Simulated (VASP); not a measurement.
# ZnGaC4N4 (Cmmm) in VASP: further runs

Runs on ZnGaC4N4. Level: PBE. Tasks: single point, relaxation of cell and atoms.

Everything below comes from runs of VASP 6.6.1. Logs are shortened: lines on timing, memory, paths and dates and some standing lists are left out, and cuts for length are marked.

**1. The cell of the first run**

The structure is orthorhombic, space group Cmmm (No. 65). Conventional cell: a = 7.175 Å, b = 7.245 Å, c = 7.175 Å, α = 90.00°, β = 90.00°, γ = 90.00°. Within 2.7 Å of Zn (site symmetry mmm) lie 4 N at 2.01 Å. Ga (site symmetry mmm) has 4 C at 1.90 Å within 2.5 Å. Within 1.6 Å of C (site symmetry m) lie 1 N at 1.17 Å. Within 1.6 Å of N (site symmetry m) lie 1 C at 1.17 Å.

**2. Single point, PBE**

The input, INCAR:

```
SYSTEM = ZnGaC4N4
  PREC = Accurate
  ENCUT = 520
  EDIFF = 1E-6
  ISMEAR = 0
  SIGMA = 0.1
  LREAL = .FALSE.
  LASPH = .TRUE.
  NELM = 80
  ALGO = Normal
  ISIF = 2
  LWAVE = .FALSE.
  LCHARG = .FALSE.
  GGA = PE
  NBANDS = 42
```

The input, KPOINTS:

```
regular mesh
0
G
  4 4 4
  0 0 0
```

The input, POSCAR:

```
ZnGaC4N4
1.0
    3.5875062500     -3.6226953100      0.0000000000
    3.5875062500      3.6226953100      0.0000000000
    0.0000000000      0.0000000000      7.1750125100
Zn Ga C N
1 1 4 4
Direct
    0.5000000000      0.5000000000      0.5000000000
    0.0000000000      0.0000000000      0.0000000000
    0.8131467400      0.8131467400      0.8131467400
    0.1868532600      0.1868532600      0.1868532600
    0.8131467400      0.8131467400      0.1868532600
    0.1868532600      0.1868532600      0.8131467400
    0.6978417300      0.6978417300      0.6978417300
    0.3021582700      0.3021582700      0.3021582700
    0.6978417300      0.6978417300      0.3021582700
    0.3021582700      0.3021582700      0.6978417300
```

Potentials or basis: VASP PAW PBE potentials, release 64 (Zn, Ga_d, C, N).

Run with:

```sh
> cat potpaw_PBE.64/Zn/POTCAR potpaw_PBE.64/Ga_d/POTCAR potpaw_PBE.64/C/POTCAR potpaw_PBE.64/N/POTCAR > POTCAR
> mpirun -np 1 vasp_std > vasp.out
```

OUTCAR:

```text
SYSTEM = ZnGaC4N4
   PREC = Accurate
   ENCUT = 520
   EDIFF = 1E-6
   ISMEAR = 0
   LREAL = .FALSE.
   LASPH = .TRUE.
   NELM = 80
   ISIF = 2
   GGA = PE

 ion  position               nearest neighbor table
   1  0.500  0.500  0.500-   7 2.01   8 2.01   9 2.01  10 2.01
   2  0.000  0.000  0.000-   3 1.90   4 1.90   5 1.90   6 1.90
   3  0.813  0.813  0.813-   7 1.17   2 1.90
   4  0.187  0.187  0.187-   8 1.17   2 1.90
   5  0.813  0.813  0.187-   9 1.17   2 1.90
   6  0.187  0.187  0.813-  10 1.17   2 1.90
   7  0.698  0.698  0.698-   3 1.17   1 2.01
   8  0.302  0.302  0.302-   4 1.17   1 2.01
   9  0.698  0.698  0.302-   5 1.17   1 2.01
  10  0.302  0.302  0.698-   6 1.17   1 2.01

  LATTYP: Found a base centered orthorhombic cell.
 ALAT       =     7.1750125000
 B/A-ratio  =     1.0098087801
 C/A-ratio  =     1.0000000014

  Lattice vectors:

 A1 = (   3.5875062500,  -3.6226953100,   0.0000000000)
 A2 = (   3.5875062500,   3.6226953100,   0.0000000000)
 A3 = (   0.0000000000,   0.0000000000,   7.1750125100)

Analysis of symmetry for initial positions (statically):
=====================================================================
 Subroutine PRICEL returns:
 Original cell was already a primitive cell.

 Routine SETGRP: Setting up the symmetry group for a
 base centered orthorhombic supercell.

 Subroutine GETGRP returns: Found  8 space group operations
 (whereof  8 operations were pure point group operations)
 out of a pool of  8 trial point group operations.

The static configuration has the point symmetry D_2h.

Analysis of symmetry for dynamics (positions and initial velocities):
=====================================================================
 Subroutine PRICEL returns:
 Original cell was already a primitive cell.

 Routine SETGRP: Setting up the symmetry group for a
 base centered orthorhombic supercell.

 Subroutine GETGRP returns: Found  8 space group operations
 (whereof  8 operations were pure point group operations)
 out of a pool of  8 trial point group operations.

The dynamic configuration has the point symmetry D_2h.

 Subroutine INISYM returns: Found  8 space group operations
 (whereof  8 operations are pure point group operations),
 and found     1 'primitive' translations

----------------------------------------------------------------------------------------

                                     Primitive cell

  volume of cell :     186.4993

  direct lattice vectors                    reciprocal lattice vectors
     3.587506250 -3.622695310  0.000000000     0.139372579 -0.138018784  0.000000000
     3.587506250  3.622695310  0.000000000     0.139372579  0.138018784  0.000000000
     0.000000000  0.000000000  7.175012510     0.000000000  0.000000000  0.139372579

  length of vectors
     5.098443135  5.098443135  7.175012510     0.196147650  0.196147650  0.139372579

  position of ions in fractional coordinates (direct lattice)
     0.500000000  0.500000000  0.500000000
     0.000000000  0.000000000  0.000000000
     0.813146740  0.813146740  0.813146740
     0.186853260  0.186853260  0.186853260
     0.813146740  0.813146740  0.186853260
     0.186853260  0.186853260  0.813146740
     0.697841730  0.697841730  0.697841730
     0.302158270  0.302158270  0.302158270
     0.697841730  0.697841730  0.302158270
     0.302158270  0.302158270  0.697841730

  ion indices of the primitive-cell ions
   primitive index   ion index
                 1           1
                 2           2
                 3           3
                 4           4
                 5           5
                 6           6
                 7           7
                 8           8
                 9           9
                10          10

----------------------------------------------------------------------------------------

 KPOINTS: regular mesh

Automatic generation of k-mesh.
 Grid dimensions read from file:
 generate k-points for:    4    4    4

 Generating k-lattice:

  Cartesian coordinates                     Fractional coordinates (reciprocal lattice)
     0.034843145 -0.034504696  0.000000000     0.250000000  0.000000000  0.000000000
     0.034843145  0.034504696  0.000000000     0.000000000  0.250000000  0.000000000
     0.000000000  0.000000000  0.034843145     0.000000000  0.000000000  0.250000000

  Length of vectors
     0.049036912  0.049036912  0.034843145

  Shift w.r.t. Gamma in fractional coordinates (k-lattice)
     0.000000000  0.000000000  0.000000000

 Subroutine IBZKPT returns following result:
 ===========================================

 Found     21 irreducible k-points:

 Following reciprocal coordinates:
            Coordinates               Weight
  0.000000  0.000000  0.000000      1.000000
  0.250000  0.000000  0.000000      4.000000
  0.500000  0.000000  0.000000      2.000000
  0.250000  0.250000  0.000000      2.000000
  0.500000  0.250000  0.000000      4.000000
 -0.250000  0.250000  0.000000      2.000000
[... 13 lines left out ...]
 -0.250000  0.250000  0.500000      2.000000
  0.500000  0.500000  0.500000      1.000000
   k-points           NKPTS =     21   k-points in BZ     NKDIM =     21   number of bands    NBANDS=     42
   number of dos      NEDOS =    301   number of ions     NIONS =     10
   total plane-waves  NPLWV =  86400
   dimension x,y,z NGX =    40 NGY =   40 NGZ =   54
   dimension x,y,z NGXF=    80 NGYF=   80 NGZF=  108
   ions per type =               1   1   4   4
   NGX,Y,Z   is equivalent  to a cutoff of  13.04, 13.04, 12.51 a.u.
   NGXF,Y,Z  is equivalent  to a cutoff of  26.09, 26.09, 25.02 a.u.
 SYSTEM =  ZnGaC4N4
   PREC   = accura    normal or accurate (medium, high low for compatibility)
   ISTART =      0    job   : 0-new  1-cont  2-samecut
   ICHARG =      2    charge: 1-file 2-atom 10-const
   ISPIN  =      1    spin polarized calculation?
   LNONCOLLINEAR =      F non collinear calculations
   LSORBIT =      F    spin-orbit coupling
   LASPH  =      T    aspherical Exc in radial PAW
   ENCUT  =  520.0 eV  38.22 Ry    6.18 a.u.   9.48  9.48 13.34*2*pi/ulx,y,z
   NELM   =     80;   NELMIN=  2; NELMDL= -5     # of ELM steps
   EDIFF  = 0.1E-05   stopping-criterion for ELM
   LREAL  =      F    real-space projection
   EDIFFG = 0.1E-04   stopping-criterion for IOM
   NSW    =      0    number of steps for IOM
   IBRION =     -1    ionic relax: 0-MD 1-quasi-New 2-CG
   NFREE  =      0    steps in history (QN), initial steepest desc. (CG)
   ISIF   =      2    stress and relaxation
   ISYM   =      2    0-nonsym 1-usesym 2-fastsym
   POTIM  = 0.5000    time-step for ionic-motion
   TEBEG  =    0.0;   TEEND  =   0.0 temperature during run
   PSTRESS=    0.0 pullay stress
   NELECT =      61.0000    total number of electrons
   NUPDOWN=      -1.0000    fix difference up-down
   EMIN   =  10.00;   EMAX   =-10.00  energy-range for DOS
   EFERMI =   0.00;   METHOD = LEGACY
   ISMEAR =     0;   SIGMA  =   0.10  broadening in eV -4-tet -1-fermi 0-gaus
   EFERMI_NEDOS =   21; number of points for ismear=-14 and -15
   IALGO  =     38    algorithm
   IMIX   =      4    mixing-type and parameters
     AMIX     =   0.40;   BMIX     =  1.00
     AMIX_MAG =   1.60;   BMIX_MAG =  1.00
  volume/ion in A,a.u.               =      18.65       125.86
  Fermi-wavevector in a.u.,A,eV,Ry     =   1.127957  2.131529 17.310504  1.272286
  Thomas-Fermi vector in A             =   2.264645
   LORBIT       =      0    0 simple, 1 ext, 2 COOP (PROOUT), +10 PAW based schemes
   GGA     = PE    functional components
   LHFCALC =     F    Hartree Fock is set to
   AEXX    =    0.0000 exact exchange contribution
   IVDW    =     0    specifies the selected vdW correction
   LEPSILON=     F    determine dielectric tensor
   LRPA    =     F    only Hartree local field effects (RPA)
 non-spin polarized calculation
 Gauss-broadening in eV      SIGMA  =   0.10
  energy-cutoff  :      520.00
  volume of cell :      186.50
 maximum number of plane-waves:      5046
 NGX is ok and might be reduce to    40

 number of electron      61.0000016 magnetization

 Free energy of the ion-electron system (eV)
  ---------------------------------------------------
  ext. energy  EPLUGINS =         0.00000000
  ---------------------------------------------------
  free energy    TOTEN  =       -68.19519257 eV

  energy without entropy =      -68.17735546  energy(sigma->0) =      -68.18627402

 E-fermi :   0.6872     XC(G=0):  -7.5475

 val. band max:        0.6592626029   @ k =   0.2500   0.0000   0.2500
 cond. band min:       0.7428437711   @ k =   0.0000   0.0000   0.5000
 fundamental gap:      0.0835811683
 Fermi energy:         0.6872004469

 k-point     1 :       0.0000    0.0000    0.0000
  band No.  band energies     occupation
      1     -18.4034      2.00000
      2     -18.2029      2.00000
      3     -18.1335      2.00000
      4     -18.0381      2.00000
      5     -14.9856      2.00000
      6     -14.9549      2.00000
[... 34 lines left out ...]
     41       6.1227      0.00000
     42       6.4611      0.00000

 k-point     2 :       0.2500    0.0000    0.0000
  band No.  band energies     occupation
      1     -18.3655      2.00000
      2     -18.1795      2.00000
      3     -18.1718      2.00000
      4     -18.0604      2.00000
      5     -14.9865      2.00000
      6     -14.9531      2.00000
[... 34 lines left out ...]
     41       6.1262      0.00000
     42       6.4443      0.00000

 k-point     3 :       0.5000    0.0000    0.0000
  band No.  band energies     occupation
      1     -18.2926      2.00000
      2     -18.2448      2.00000
      3     -18.1363      2.00000
      4     -18.1023      2.00000
      5     -14.9873      2.00000
      6     -14.9513      2.00000
[... 762 lines left out ...]
      4     -18.1021      2.00000
      5     -14.9873      2.00000
      6     -14.9513      2.00000
[... 34 lines left out ...]
     41       5.6256      0.00000
     42       6.1671      0.00000

 k-point    21 :       0.5000    0.5000    0.5000
  band No.  band energies     occupation
      1     -18.2547      2.00000
      2     -18.2065      2.00000
      3     -18.1694      2.00000
      4     -18.1345      2.00000
      5     -14.9873      2.00000
      6     -14.9513      2.00000
[... 34 lines left out ...]
     41       5.5837      0.00000
     42       7.0431      0.00000

------------------------ aborting loop because EDIFF is reached ----------------------------------------

  FORCE on cell =-STRESS in cart. coord.  units (eV):
  Direction    XX          YY          ZZ          XY          YZ          ZX
  --------------------------------------------------------------------------------------
  -------------------------------------------------------------------------------------
  Total       10.8859013      0.7160372     10.9473159     -0.0000000      0.0000000      0.0000000
  in kB       93.5185667      6.1513301     94.0461673     -0.0000000      0.0000000      0.0000000
  external PRESSURE =      64.5720214 kB  Pullay stress =       0.0000000 kB

 VOLUME and BASIS-vectors are now :
 -----------------------------------------------------------------------------
  energy-cutoff  :      520.00
  volume of cell :      186.50
      direct lattice vectors                 reciprocal lattice vectors
     3.587506250 -3.622695310  0.000000000     0.139372579 -0.138018784  0.000000000
     3.587506250  3.622695310  0.000000000     0.139372579  0.138018784  0.000000000
     0.000000000  0.000000000  7.175012510     0.000000000  0.000000000  0.139372579

 POSITION                                       TOTAL-FORCE (eV/Angst)
 -----------------------------------------------------------------------------------
      3.58751      0.00000      3.58751        -0.000000      0.000000      0.000000
      0.00000      0.00000      0.00000        -0.000000      0.000000      0.000000
      5.83434      0.00000      5.83434        -1.353998      0.000000     -1.347531
      1.34067      0.00000      1.34067         1.353998      0.000000      1.347531
      5.83434      0.00000      1.34067        -1.353998      0.000000      1.347531
      1.34067      0.00000      5.83434         1.353998      0.000000     -1.347531
      5.00702      0.00000      5.00702        -0.173095      0.000000     -0.187260
      2.16799      0.00000      2.16799         0.173095      0.000000      0.187260
      5.00702      0.00000      2.16799        -0.173095      0.000000      0.187260
      2.16799      0.00000      5.00702         0.173095      0.000000     -0.187260
 -----------------------------------------------------------------------------------
    total drift:                                0.000000      0.000000      0.000000

  FREE ENERGIE OF THE ION-ELECTRON SYSTEM (eV)
  ---------------------------------------------------
  free  energy   TOTEN  =       -68.1951925667 eV

  energy  without entropy=      -68.1773554645  energy(sigma->0) =      -68.18627402
```

It took 100 s on 1 thread of AMD EPYC 9R45 (Zen 5), shared host; peak memory 0.34 GiB.

What came out:

| Item | Value |
| --- | --- |
| Free energy | -68.1952 eV |
| Pressure | 6.5 GPa |
| Largest force | 1.910 eV/Å |
| Band gap on the k mesh | zero (an odd number of electrons rules out a gap without spin polarisation) |

Forces in eV/Å, atoms in the order of the input:
```
Zn   0.000  0.000  0.000
Ga   0.000  0.000  0.000
C   -1.354  0.000 -1.348
C    1.354  0.000  1.348
C   -1.354  0.000  1.348
C    1.354  0.000 -1.348
N   -0.173  0.000 -0.187
N    0.173  0.000  0.187
N   -0.173  0.000  0.187
N    0.173  0.000 -0.187
```

Caveat: the stress differs along the axes, from 1 to 9 GPa; an odd number of electrons without spin polarisation forces a metal; a magnetic or distorted state may lie lower.

[end of part 1 of 2]

The gap in the log of VASP goes by the Fermi energy; the results here count the filled bands.